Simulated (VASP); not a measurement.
# CdS in VASP: single point with r2SCAN

Aim: the single point of CdS with r2SCAN.

Everything below comes from runs of VASP 6.6.1. Logs are shortened: lines on timing, memory, paths and dates and some standing lists are left out, and cuts for length are marked.

## Step 1: The cell of the first run

The cell holds a slab with vacuum, 2 atoms: a = 4.223 Å, b = 4.223 Å, c = 24.600 Å, α = 90.00°, β = 90.00°, γ = 120.00°.

## Step 2: Single point, r2SCAN

Contents of POSCAR:

```
CdS
1.0
    4.2229050266      0.0000000000      0.0000000000
   -2.1114525133      3.6571430308      0.0000000000
    0.0000000000      0.0000000000     24.6000000000
Cd S
1 1
Direct
    0.3333333333      0.6666666667      0.3333015947
    0.6666666667      0.3333333333      0.3333650720
```

Contents of INCAR.step1:

```
SYSTEM = CdS
PREC     = Accurate       ! precision mode
ENCUT    = 440            ! plane-wave cutoff, eV
ISMEAR   = 0              ! smearing method
SIGMA    = 0.01           ! smearing width, eV
LREAL    = .FALSE.        ! projectors in reciprocal space
LASPH    = .TRUE.         ! aspherical terms in the spheres
NELM     = 120            ! most SCF steps
LDIPOL   = .TRUE.       
IDIPOL   = 3            
DIPOL    = 0.5 0.5 0.333
NBANDS   = 16             ! bands
GGA      = PE             ! functional
ALGO     = Normal         ! electronic algorithm
EDIFF    = 1E-5           ! SCF threshold, eV
LWAVE    = .TRUE.         ! write WAVECAR
LCHARG   = .FALSE.        ! write CHGCAR
GGA_COMPAT= .FALSE.      
NELMDL   = -8
```

Contents of INCAR.step2:

```
SYSTEM = CdS
PREC     = Accurate       ! precision mode
ENCUT    = 440            ! plane-wave cutoff, eV
EDIFF    = 1E-6           ! SCF threshold, eV
ISMEAR   = 0              ! smearing method
SIGMA    = 0.01           ! smearing width, eV
LREAL    = .FALSE.        ! projectors in reciprocal space
LASPH    = .TRUE.         ! aspherical terms in the spheres
NELM     = 120            ! most SCF steps
ALGO     = Normal         ! electronic algorithm
ISIF     = 2              ! what is computed and relaxed
LWAVE    = .FALSE.        ! write WAVECAR
LCHARG   = .TRUE.         ! write CHGCAR
LDIPOL   = .TRUE.       
IDIPOL   = 3            
DIPOL    = 0.5 0.5 0.333
METAGGA  = R2SCAN         ! meta-GGA
LMIXTAU  = .TRUE.       
LELF     = .TRUE.         ! ELF
LVHAR    = .TRUE.       
LVACPOTAV= .TRUE.       
NBANDS   = 16             ! bands
ISTART   = 1            
GGA_COMPAT= .FALSE.
```

Contents of KPOINTS:

```
regular mesh
0
G
  6 6 1
  0 0 0
```

Potentials or basis: VASP PAW PBE potentials, release 64 (Cd, S).

Run with:

```
$ cat potpaw_PBE.64/Cd/POTCAR potpaw_PBE.64/S/POTCAR > POTCAR
$ cp INCAR.step1 INCAR
$ mpirun -np 1 vasp_std > vasp.out
$ cp INCAR.step2 INCAR
$ mpirun -np 1 vasp_std > vasp.out
```

OUTCAR:

```text
SYSTEM = CdS
   PREC = Accurate
   ENCUT = 440
   EDIFF = 1E-6
   ISMEAR = 0
   LREAL = .FALSE.
   LASPH = .TRUE.
   NELM = 120
   ISIF = 2
   METAGGA = R2SCAN
   ISTART = 1

 ion  position               nearest neighbor table
   1  0.333  0.667  0.333-   2 2.44   2 2.44   2 2.44
   2  0.667  0.333  0.333-   1 2.44   1 2.44   1 2.44

  LATTYP: Found a hexagonal cell.
 ALAT       =     4.2229050266
 C/A-ratio  =     5.8253737285

  Lattice vectors:

 A1 = (   4.2229050266,   0.0000000000,   0.0000000000)
 A2 = (  -2.1114525133,   3.6571430308,   0.0000000000)
 A3 = (   0.0000000000,   0.0000000000,  24.6000000000)

Analysis of symmetry for initial positions (statically):
=====================================================================
 Subroutine PRICEL returns:
 Original cell was already a primitive cell.

 Routine SETGRP: Setting up the symmetry group for a
 hexagonal supercell.

 Subroutine GETGRP returns: Found  6 space group operations
 (whereof  6 operations were pure point group operations)
 out of a pool of 24 trial point group operations.

The static configuration has the point symmetry C_3v.

Analysis of symmetry for dynamics (positions and initial velocities):
=====================================================================
 Subroutine PRICEL returns:
 Original cell was already a primitive cell.

 Routine SETGRP: Setting up the symmetry group for a
 hexagonal supercell.

 Subroutine GETGRP returns: Found  6 space group operations
 (whereof  6 operations were pure point group operations)
 out of a pool of 24 trial point group operations.

The dynamic configuration has the point symmetry C_3v.

 Subroutine INISYM returns: Found  6 space group operations
 (whereof  6 operations are pure point group operations),
 and found     1 'primitive' translations

----------------------------------------------------------------------------------------

                                     Primitive cell

  volume of cell :     379.9167

  direct lattice vectors                    reciprocal lattice vectors
     4.222905027  0.000000000  0.000000000     0.236803810  0.136718744  0.000000000
    -2.111452513  3.657143031  0.000000000     0.000000000  0.273437487  0.000000000
     0.000000000  0.000000000 24.600000000     0.000000000  0.000000000  0.040650407

  length of vectors
     4.222905027  4.222905027 24.600000000     0.273437487  0.273437487  0.040650407

  position of ions in fractional coordinates (direct lattice)
     0.333333333  0.666666667  0.333301595
     0.666666667  0.333333333  0.333365072

  ion indices of the primitive-cell ions
   primitive index   ion index
                 1           1
                 2           2

----------------------------------------------------------------------------------------

 KPOINTS: regular mesh

Automatic generation of k-mesh.
 Grid dimensions read from file:
 generate k-points for:    6    6    1

 Generating k-lattice:

  Cartesian coordinates                     Fractional coordinates (reciprocal lattice)
     0.039467302  0.022786457  0.000000000     0.166666667 -0.000000000  0.000000000
     0.000000000  0.045572915  0.000000000     0.000000000  0.166666667  0.000000000
     0.000000000  0.000000000  0.040650407     0.000000000  0.000000000  1.000000000

  Length of vectors
     0.045572915  0.045572915  0.040650407

  Shift w.r.t. Gamma in fractional coordinates (k-lattice)
     0.000000000  0.000000000  0.000000000

 Subroutine IBZKPT returns following result:
 ===========================================

 Found      7 irreducible k-points:

 Following reciprocal coordinates:
            Coordinates               Weight
  0.000000  0.000000  0.000000      1.000000
  0.166667  0.000000  0.000000      6.000000
  0.333333  0.000000  0.000000      6.000000
  0.500000  0.000000  0.000000      3.000000
  0.166667  0.166667  0.000000      6.000000
  0.333333  0.166667  0.000000     12.000000
  0.333333  0.333333  0.000000      2.000000
   k-points           NKPTS =      7   k-points in BZ     NKDIM =      7   number of bands    NBANDS=     16
   number of dos      NEDOS =    301   number of ions     NIONS =      2
   total plane-waves  NPLWV = 151200
   dimension x,y,z NGX =    30 NGY =   30 NGZ =  168
   dimension x,y,z NGXF=    60 NGYF=   60 NGZF=  336
   ions per type =               1   1
   NGX,Y,Z   is equivalent  to a cutoff of  11.81, 11.81, 11.35 a.u.
   NGXF,Y,Z  is equivalent  to a cutoff of  23.62, 23.62, 22.71 a.u.
 SYSTEM =  CdS
   PREC   = accura    normal or accurate (medium, high low for compatibility)
   ISTART =      1    job   : 0-new  1-cont  2-samecut
   ICHARG =      0    charge: 1-file 2-atom 10-const
   ISPIN  =      1    spin polarized calculation?
   LNONCOLLINEAR =      F non collinear calculations
   LSORBIT =      F    spin-orbit coupling
   LASPH  =      T    aspherical Exc in radial PAW
   ENCUT  =  440.0 eV  32.34 Ry    5.69 a.u.   7.22  7.22 42.07*2*pi/ulx,y,z
   NELM   =    120;   NELMIN=  2; NELMDL=  0     # of ELM steps
   EDIFF  = 0.1E-05   stopping-criterion for ELM
   LREAL  =      F    real-space projection
   EDIFFG = 0.1E-04   stopping-criterion for IOM
   NSW    =      0    number of steps for IOM
   IBRION =     -1    ionic relax: 0-MD 1-quasi-New 2-CG
   NFREE  =      0    steps in history (QN), initial steepest desc. (CG)
   ISIF   =      2    stress and relaxation
   ISYM   =      2    0-nonsym 1-usesym 2-fastsym
   POTIM  = 0.5000    time-step for ionic-motion
   TEBEG  =    0.0;   TEEND  =   0.0 temperature during run
   PSTRESS=    0.0 pullay stress
   NELECT =      18.0000    total number of electrons
   NUPDOWN=      -1.0000    fix difference up-down
   EMIN   =  10.00;   EMAX   =-10.00  energy-range for DOS
   EFERMI =   0.00;   METHOD = LEGACY
   ISMEAR =     0;   SIGMA  =   0.01  broadening in eV -4-tet -1-fermi 0-gaus
   EFERMI_NEDOS =   21; number of points for ismear=-14 and -15
   IALGO  =     38    algorithm
   IMIX   =      4    mixing-type and parameters
     AMIX     =   0.40;   BMIX     =  1.00
     AMIX_MAG =   1.60;   BMIX_MAG =  1.00
  volume/ion in A,a.u.               =     189.96      1281.90
  Fermi-wavevector in a.u.,A,eV,Ry     =   0.592383  1.119442  4.774530  0.350918
  Thomas-Fermi vector in A             =   1.641177
   LORBIT       =      0    0 simple, 1 ext, 2 COOP (PROOUT), +10 PAW based schemes
   METAGGA = R2SCAN    functional components
   LHFCALC =     F    Hartree Fock is set to
   AEXX    =    0.0000 exact exchange contribution
   IVDW    =     0    specifies the selected vdW correction
   LEPSILON=     F    determine dielectric tensor
   LRPA    =     F    only Hartree local field effects (RPA)
 non-spin polarized calculation
 Gauss-broadening in eV      SIGMA  =   0.01
  energy-cutoff  :      440.00
  volume of cell :      379.92
 maximum number of plane-waves:      7989
 NGX is ok and might be reduce to    30
   NGX = 15   NGY = 15   NGZ = 85

 number of electron      17.9999990 magnetization

 dipolmoment           0.000000      0.000000      0.000443 electrons x Angstroem

 Free energy of the ion-electron system (eV)
  ---------------------------------------------------
  ext. energy  EPLUGINS =         0.00000000
  ---------------------------------------------------
  free energy    TOTEN  =       -29.02218141 eV

  energy without entropy =      -29.02218141  energy(sigma->0) =      -29.02218141

 E-fermi :  -4.9418     XC(G=0):  -1.5999

 val. band max:       -5.0346670358   @ k =   0.0000   0.0000   0.0000
 cond. band min:      -2.8901613571   @ k =   0.0000   0.0000   0.0000
 fundamental gap:      2.1445056786
 Fermi energy:        -4.9418185825

 k-point     1 :       0.0000    0.0000    0.0000
  band No.  band energies     occupation
      1     -17.3038      2.00000
      2     -13.0219      2.00000
      3     -13.0219      2.00000
      4     -12.4503      2.00000
      5     -12.4503      2.00000
      6     -12.2326      2.00000
[... 8 lines left out ...]
     15       2.1196      0.00000
     16       2.4318      0.00000

 k-point     2 :       0.1667    0.0000    0.0000
  band No.  band energies     occupation
      1     -17.2150      2.00000
      2     -12.9769      2.00000
      3     -12.9434      2.00000
      4     -12.4834      2.00000
      5     -12.4548      2.00000
      6     -12.1995      2.00000
[... 8 lines left out ...]
     15       2.0356      0.00000
     16       2.4788      0.00000

 k-point     3 :       0.3333    0.0000    0.0000
  band No.  band energies     occupation
      1     -17.0356      2.00000
      2     -12.8241      2.00000
      3     -12.7742      2.00000
      4     -12.5466      2.00000
      5     -12.4639      2.00000
      6     -12.1069      2.00000
[... 8 lines left out ...]
     15       2.8227      0.00000
     16       3.1705      0.00000

 k-point     4 :       0.5000    0.0000    0.0000
  band No.  band energies     occupation
      1     -16.9458      2.00000
      2     -12.7100      2.00000
      3     -12.6825      2.00000
      4     -12.5767      2.00000
      5     -12.4685      2.00000
      6     -12.0203      2.00000
[... 8 lines left out ...]
     15       3.7748      0.00000
     16       3.8286      0.00000

 k-point     5 :       0.1667    0.1667    0.0000
  band No.  band energies     occupation
      1     -17.0806      2.00000
      2     -12.9059      2.00000
      3     -12.7899      2.00000
      4     -12.5271      2.00000
      5     -12.4657      2.00000
      6     -12.1287      2.00000
[... 8 lines left out ...]
     15       2.1767      0.00000
     16       2.9710      0.00000

 k-point     6 :       0.3333    0.1667    0.0000
  band No.  band energies     occupation
      1     -16.9460      2.00000
      2     -12.7841      2.00000
      3     -12.6562      2.00000
      4     -12.5664      2.00000
      5     -12.4791      2.00000
      6     -11.9694      2.00000
[... 8 lines left out ...]
     15       3.4521      0.00000
     16       3.5473      0.00000

 k-point     7 :       0.3333    0.3333    0.0000
  band No.  band energies     occupation
      1     -16.9015      2.00000
      2     -12.7496      2.00000
      3     -12.6483      2.00000
      4     -12.5682      2.00000
      5     -12.4946      2.00000
      6     -11.8248      2.00000
[... 8 lines left out ...]
     15       4.5444      0.00000
     16       4.6438      0.00000

------------------------ aborting loop because EDIFF is reached ----------------------------------------

  FORCE on cell =-STRESS in cart. coord.  units (eV):
  Direction    XX          YY          ZZ          XY          YZ          ZX
  --------------------------------------------------------------------------------------
  -------------------------------------------------------------------------------------
  Total        0.0998143      0.0998143     -0.0638692     -0.0000000      0.0000000     -0.0000000
  in kB        0.4209349      0.4209349     -0.2693479     -0.0000000      0.0000000     -0.0000000
  external PRESSURE =       0.1908406 kB  Pullay stress =       0.0000000 kB

 VOLUME and BASIS-vectors are now :
 -----------------------------------------------------------------------------
  energy-cutoff  :      440.00
  volume of cell :      379.92
      direct lattice vectors                 reciprocal lattice vectors
     4.222905027  0.000000000  0.000000000     0.236803810  0.136718744  0.000000000
    -2.111452513  3.657143031  0.000000000     0.000000000  0.273437487  0.000000000
     0.000000000  0.000000000 24.600000000     0.000000000  0.000000000  0.040650407

 POSITION                                       TOTAL-FORCE (eV/Angst)
 -----------------------------------------------------------------------------------
     -0.00000      2.43810      8.19922         0.000000     -0.000000      0.000792
      2.11145      1.21905      8.20078        -0.000000      0.000000     -0.000792
 -----------------------------------------------------------------------------------
    total drift:                                0.000001     -0.000000      0.000352

  FREE ENERGIE OF THE ION-ELECTRON SYSTEM (eV)
  ---------------------------------------------------
  free  energy   TOTEN  =       -29.0221814065 eV

  energy  without entropy=      -29.0221814065  energy(sigma->0) =      -29.02218141

 vacuum level on the upper side and lower side of the slab         0.874         0.869
```

Run time: 5.4 min. Hardware: 1 thread of Intel Xeon 8481C, shared host; peak memory 0.42 GiB.

Results:

* Free energy: -29.0222 eV
* Band gap on the k mesh: 2.14 eV

Caveat: the PAW data sets were made with another functional, which shifts forces and pressure a little.
